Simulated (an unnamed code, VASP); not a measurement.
GaN in VASP and in the unnamed code

INCAR

```
PREC = Accurate ; ENCUT = 520
EDIFF = 1E-7 ; ISMEAR = 0
SIGMA = 0.05 ; LREAL = False
LASPH = True ; NELM = 60
ALGO = Normal ; ISIF = 2
LWAVE = False ; LCHARG = False
GGA = PE ; NBANDS = 26
```

The input KPOINTS:

```
regular mesh
0
Gamma
  12 12 6
```

The input POSCAR:

```
GaN
1.0
    3.2184289164      0.0000000000      0.0000000000
   -1.6092144582      2.7872412019      0.0000000000
    0.0000000000      0.0000000000      5.2430304702
Ga N
2 2
Direct
    0.4032432198      0.6666666667      0.9991316875
    0.7365765531      0.3333333333      0.4991316875
    0.3333333333      0.6666666667      0.3758683125
    0.6666666667      0.3333333333      0.8758683125
```

Input for the unnamed code:

```yaml
crystal:
  lattice:
    - [3.2184289164, 0.0, 0.0]
    - [-1.6092144582, 2.7872412019, 0.0]
    - [0.0, 0.0, 5.2430304702]
  atoms:
    - { symbol: Ga, position: [0.4032432198, 0.6666666667, 0.9991316875] }
    - { symbol: Ga, position: [0.7365765531, 0.3333333333, 0.4991316875] }
    - { symbol: "N", position: [0.3333333333, 0.6666666667, 0.3758683125] }
    - { symbol: "N", position: [0.6666666667, 0.3333333333, 0.8758683125] }
basis:
  ecutwfc: 420
kpoints:
  mp_grid: { grid: [12, 12, 6] }
hamiltonian:
  xc: pbe
scf:
  occupations: { method: gaussian, width: 0.05 }
output:
  forces: true
  stress: true
  eigenvalues: true
```

Change from the starting cell: all Ga atoms moved +0.225 Å, as atom 1 along Cartesian [1 0 0].

Alike in both runs: task single point; functional PBE; k mesh 12 × 12 × 6; occupations gaussian, width 0.05 eV; no spin polarisation.

```csv
,VASP,unnamed code
version,VASP 6.6.1,unnamed code
potentials or method,"VASP PAW PBE potentials, release 64 (Ga_d, N), cutoff 520 eV","scalar-relativistic, plane waves, PAW"
valence electrons in the cell,36,36
```

The unnamed code gave:

| Quantity | Value |
| --- | --- |
| gap on the k mesh at the Fermi level (eV) | 1.46 |
| least direct gap on the mesh (eV) | 1.46 |
| pressure (GPa) | 4.9 |
| traceless stress, the component that is largest in VASP (GPa) | -8.20 |
| rms of the force components (eV/Å) | 1.821 |

Problem. What did VASP give for the same quantities?

Solution. gap on the k mesh at the Fermi level (eV): 1.47; least direct gap on the mesh (eV): 1.47; pressure (GPa): 4.8; traceless stress, the component that is largest in VASP (GPa): -7.99; rms of the force components (eV/Å): 1.788.

Atom by atom the forces differ by 0.034 eV/Å (rms over components).

Cost of the runs:

|  | VASP | unnamed code |
| --- | --- | --- |
| wall time | not given | 10 s |
| run on | 1 core | 1 thread |
| processor | AMD EPYC 9R45 (Zen 5) | Intel Xeon 6975P-C (Granite Rapids) |
| launch command | `mpirun -np 1 vasp_std > vasp.out` | `dft run input.yaml --threads 1 --pin off --max-ram 2560MiB --backend cpu --events-out ev --progress --plain --runs-dir out` |

Each run was timed once on a host shared with other jobs, which can slow it. A run may also have computed things that aren't shown. The unnamed code was a development build. These times show the scale of the cost.
